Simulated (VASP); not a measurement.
# InGaAs2 (an interface model) in VASP: single point with PBEsol

Aim: the single point of InGaAs2 (an interface model) with PBEsol.

All numbers are computed with VASP 6.6.1; they aren't measurements. Logs are shortened: lines on timing, memory, paths and dates and some standing lists are left out, and cuts for length are marked.

**1. The cell of the first run**

The cell holds layers of an interface, 4 atoms: a = 4.002 Å, b = 5.660 Å, c = 4.267 Å, α = 90.00°, β = 90.00°, γ = 90.00°.

**2. Single point, PBEsol**

Input file INCAR:

```
PREC = Accurate
ENCUT = 400
EDIFF = 1E-6
ISMEAR = -1
SIGMA = 0.05
LREAL = F
LASPH = T
NELM = 120
ALGO = Normal
ISIF = 2
LWAVE = F
LCHARG = T
GGA = PS
LELF = T
LVHAR = T
NBANDS = 26
GGA_COMPAT = F
```

Input file KPOINTS:

```
Automatic mesh
0
Gamma
  6 4 6
```

Input file POSCAR:

```
InGaAs2
1.0
    2.8300000000     -2.8300000000      0.0000000000
    0.0000000000      0.0000000000      5.6600000000
   -3.0169600000     -3.0169600000      0.0000000000
Ga As In
1 2 1
Direct
    0.0000000000      0.0000000000      0.0000000000
    0.0000000000      0.2500000000      0.4690150000
    0.5000000000      0.7500000000      0.0000000000
    0.5000000000      0.5000000000      0.4690150000
```

Potentials or basis: VASP PAW PBE potentials, release 64 (Ga_d, As, In_d).

The run is started by

```sh
cat potpaw_PBE.64/Ga_d/POTCAR potpaw_PBE.64/As/POTCAR potpaw_PBE.64/In_d/POTCAR > POTCAR
mpirun -np 1 vasp_std > vasp.out
```

OUTCAR:

```text
PREC = Accurate
   ENCUT = 400
   EDIFF = 1E-6
   ISMEAR = -1
   LREAL = F
   LASPH = T
   NELM = 120
   ISIF = 2
   GGA = PS

 ion  position               nearest neighbor table
   1  0.000  0.000  0.000-   2 2.45   3 2.45   3 2.45   2 2.67
   2  0.000  0.250  0.469-   1 2.45   4 2.45   4 2.45   1 2.67
   3  0.500  0.750  0.000-   4 2.45   1 2.45   1 2.45   4 2.67
   4  0.500  0.500  0.469-   3 2.45   2 2.45   2 2.45   3 2.67

  LATTYP: Found a simple orthorhombic cell.
 ALAT       =     4.0022243815
 B/A-ratio  =     1.0660636042
 C/A-ratio  =     1.4142135624

  Lattice vectors:

 A1 = (  -2.8300000000,   2.8300000000,   0.0000000000)
 A2 = (  -3.0169600000,  -3.0169600000,   0.0000000000)
 A3 = (   0.0000000000,   0.0000000000,   5.6600000000)

Analysis of symmetry for initial positions (statically):
=====================================================================
 Subroutine PRICEL returns:
 Original cell was already a primitive cell.

 Routine SETGRP: Setting up the symmetry group for a
 simple orthorhombic supercell.

 Subroutine GETGRP returns: Found  2 space group operations
 (whereof  2 operations were pure point group operations)
 out of a pool of  8 trial point group operations.

The static configuration has the point symmetry C_1h.

Analysis of symmetry for dynamics (positions and initial velocities):
=====================================================================
 Subroutine PRICEL returns:
 Original cell was already a primitive cell.

 Routine SETGRP: Setting up the symmetry group for a
 simple orthorhombic supercell.

 Subroutine GETGRP returns: Found  2 space group operations
 (whereof  2 operations were pure point group operations)
 out of a pool of  8 trial point group operations.

The dynamic configuration has the point symmetry C_1h.

 Subroutine INISYM returns: Found  2 space group operations
 (whereof  2 operations are pure point group operations),
 and found     1 'primitive' translations

----------------------------------------------------------------------------------------

                                     Primitive cell

  volume of cell :      96.6501

  direct lattice vectors                    reciprocal lattice vectors
[... 87 lines left out ...]
   LSORBIT =      F    spin-orbit coupling
   LASPH  =      T    aspherical Exc in radial PAW
   ENCUT  =  400.0 eV  29.40 Ry    5.42 a.u.   6.53  9.23  6.96*2*pi/ulx,y,z
   NELM   =    120;   NELMIN=  2; NELMDL= -5     # of ELM steps
   EDIFF  = 0.1E-05   stopping-criterion for ELM
   LREAL  =      F    real-space projection
   EDIFFG = 0.1E-04   stopping-criterion for IOM
   NSW    =      0    number of steps for IOM
   IBRION =     -1    ionic relax: 0-MD 1-quasi-New 2-CG
   NFREE  =      0    steps in history (QN), initial steepest desc. (CG)
   ISIF   =      2    stress and relaxation
   ISYM   =      2    0-nonsym 1-usesym 2-fastsym
   POTIM  = 0.5000    time-step for ionic-motion
   TEBEG  =    0.0;   TEEND  =   0.0 temperature during run
   PSTRESS=    0.0 pullay stress
   NELECT =      36.0000    total number of electrons
   NUPDOWN=      -1.0000    fix difference up-down
   EMIN   =  10.00;   EMAX   =-10.00  energy-range for DOS
   EFERMI =   0.00;   METHOD = LEGACY
   ISMEAR =    -1;   SIGMA  =   0.05  broadening in eV -4-tet -1-fermi 0-gaus
   EFERMI_NEDOS =   21; number of points for ismear=-14 and -15
   IALGO  =     38    algorithm
   IMIX   =      4    mixing-type and parameters
     AMIX     =   0.40;   BMIX     =  1.00
     AMIX_MAG =   1.60;   BMIX_MAG =  1.00
  volume/ion in A,a.u.               =      24.16       163.06
  Fermi-wavevector in a.u.,A,eV,Ry     =   1.177899  2.225907 18.877362  1.387447
  Thomas-Fermi vector in A             =   2.314238
   LORBIT       =      0    0 simple, 1 ext, 2 COOP (PROOUT), +10 PAW based schemes
   GGA     = PS    functional components
   LHFCALC =     F    Hartree Fock is set to
   AEXX    =    0.0000 exact exchange contribution
   IVDW    =     0    specifies the selected vdW correction
   LEPSILON=     F    determine dielectric tensor
   LRPA    =     F    only Hartree local field effects (RPA)
 non-spin polarized calculation
  energy-cutoff  :      400.00
  volume of cell :       96.65
 maximum number of plane-waves:      1784
 NGX is ok and might be reduce to    28
   NGX = 13   NGY = 19   NGZ = 13

 number of electron      36.0000000 magnetization

 Free energy of the ion-electron system (eV)
  ---------------------------------------------------
  ext. energy  EPLUGINS =         0.00000000
  ---------------------------------------------------
  free energy    TOTEN  =       -17.02059623 eV

  energy without entropy =      -17.01977423  energy(sigma->0) =      -17.02018523

 E-fermi :   4.6666     XC(G=0):  -9.6779

 val. band max:        4.5702546434   @ k =   0.0000   0.0000   0.0000
 cond. band min:       4.7559838566   @ k =   0.0000   0.0000   0.0000
 fundamental gap:      0.1857292132
 Fermi energy:         4.6666325634

 k-point     1 :       0.0000    0.0000    0.0000
  band No.  band energies     occupation
      1     -10.3911      2.00000
      2     -10.2750      2.00000
      3     -10.2687      2.00000
      4     -10.2334      2.00000
      5     -10.2054      2.00000
      6     -10.2053      2.00000
[... 685 lines left out ...]
     25      10.7112      0.00000
     26      11.0728      0.00000

 [... further k-points ...]

------------------------ aborting loop because EDIFF is reached ----------------------------------------

  FORCE on cell =-STRESS in cart. coord.  units (eV):
  Direction    XX          YY          ZZ          XY          YZ          ZX
  --------------------------------------------------------------------------------------
  -------------------------------------------------------------------------------------
  Total        2.9314956      2.9314956      3.6335755     -2.6877465      0.7062865      0.7062866
  in kB       48.5956528     48.5956528     60.2340904    -44.5550029     11.7081708     11.7081732
  external PRESSURE =      52.4751320 kB  Pullay stress =       0.0000000 kB

 VOLUME and BASIS-vectors are now :
 -----------------------------------------------------------------------------
  energy-cutoff  :      400.00
  volume of cell :       96.65
      direct lattice vectors                 reciprocal lattice vectors
     2.830000000 -2.830000000  0.000000000     0.176678445 -0.176678445  0.000000000
     0.000000000  0.000000000  5.660000000     0.000000000  0.000000000  0.176678445
    -3.016960000 -3.016960000  0.000000000    -0.165729741 -0.165729741  0.000000000

 POSITION                                       TOTAL-FORCE (eV/Angst)
 -----------------------------------------------------------------------------------
      0.00000      0.00000      0.00000         0.418483      0.418483      0.209894
     -1.41500     -1.41500      1.41500        -0.546271     -0.546271     -2.011712
      1.41500     -1.41500      4.24500         1.003918      1.003918      1.100916
      0.00000     -2.83000      2.83000        -0.876130     -0.876130      0.700903
 -----------------------------------------------------------------------------------
    total drift:                               -0.000234     -0.000234     -0.000041

  FREE ENERGIE OF THE ION-ELECTRON SYSTEM (eV)
  ---------------------------------------------------
  free  energy   TOTEN  =       -17.0205962286 eV

  energy  without entropy=      -17.0197742310  energy(sigma->0) =      -17.02018523
```

OSZICAR:

```text
N       E                     dE             d eps       ncg     rms          rms(c)
DAV:   1     0.244167988783E+03    0.24417E+03   -0.14776E+04  2970   0.149E+03
DAV:   2     0.977753989378E+01   -0.23439E+03   -0.22674E+03  3050   0.360E+02
DAV:   3    -0.166591463815E+02   -0.26437E+02   -0.26153E+02  3670   0.121E+02
DAV:   4    -0.175456153340E+02   -0.88647E+00   -0.88425E+00  3382   0.237E+01
DAV:   5    -0.175738299198E+02   -0.28215E-01   -0.28208E-01  4284   0.408E+00    0.655E+00
DAV:   6    -0.170940627387E+02    0.47977E+00   -0.72664E-01  4144   0.141E+01    0.349E+00
DAV:   7    -0.170237485275E+02    0.70314E-01   -0.36090E-01  4280   0.503E+00    0.852E-01
DAV:   8    -0.170201725056E+02    0.35760E-02   -0.46188E-02  3840   0.245E+00    0.465E-01
DAV:   9    -0.170203633150E+02   -0.19081E-03   -0.34759E-03  4418   0.834E-01    0.238E-01
DAV:  10    -0.170205456183E+02   -0.18230E-03   -0.44311E-04  3962   0.241E-01    0.912E-02
DAV:  11    -0.170205969594E+02   -0.51341E-04   -0.14074E-04  3244   0.159E-01    0.305E-02
DAV:  12    -0.170205952525E+02    0.17069E-05   -0.12663E-05  3582   0.490E-02    0.721E-03
DAV:  13    -0.170205962286E+02   -0.97615E-06   -0.31358E-06  2818   0.117E-02
   1 F= -.17020596E+02 E0= -.17020185E+02  d E =-.821998E-03
```

It took 92 s on 1 thread of Intel Xeon 6975P-C, shared host; peak memory 0.25 GiB.

What came out:

```
Free energy            : -17.0206 eV
Pressure               : 5.2 GPa
Largest force          : 2.155 eV/Å
Band gap on the k mesh : 0.19 eV, direct
```

Forces in eV/Å, atoms in the order of the input:
```
Ga   0.418  0.418  0.210
As  -0.546 -0.546 -2.012
As   1.004  1.004  1.101
In  -0.876 -0.876  0.701
```

Stress tensor (GPa, compression positive):
```
 4.86 -4.46  1.17
-4.46  4.86  1.17
 1.17  1.17  6.02
```

Levels at points of the mesh, in eV from the valence-band top:
| k point | band 15 | band 16 | band 17 | band 18 | band 19 | band 20 | band 21 | band 22 |
| --- | --- | --- | --- | --- | --- | --- | --- | --- |
| (0.00, 0.00, 0.00) | -2.55 | -0.22 | -0.09 | 0.00 | 0.19 | 1.00 | 1.80 | 3.41 |
| (0.50, 0.00, 0.00) | -3.32 | -3.11 | -1.49 | -1.42 | 1.81 | 2.45 | 4.84 | 5.00 |
| (0.00, 0.50, 0.00) | -2.07 | -1.91 | -1.67 | -1.45 | 1.58 | 1.83 | 2.94 | 3.29 |
| (0.50, 0.50, 0.00) | -1.59 | -1.44 | -1.17 | -1.04 | 0.27 | 1.04 | 3.93 | 4.29 |
| (0.00, 0.00, 0.50) | -3.46 | -3.10 | -1.47 | -0.99 | 2.44 | 3.15 | 4.93 | 5.37 |
| (0.50, 0.00, 0.50) | -2.79 | -2.71 | -2.54 | -2.53 | 1.31 | 1.36 | 1.54 | 2.19 |
| (0.00, 0.50, 0.50) | -1.28 | -1.05 | -1.04 | -0.86 | 0.78 | 1.58 | 4.38 | 4.63 |
| (0.50, 0.50, 0.50) | -3.53 | -3.48 | -3.32 | -3.31 | 3.96 | 4.42 | 4.55 | 5.29 |

Caveat: the PAW data sets were made with another functional, which shifts forces and pressure a little; spin-orbit coupling is left out, which moves the levels of the heavy elements.
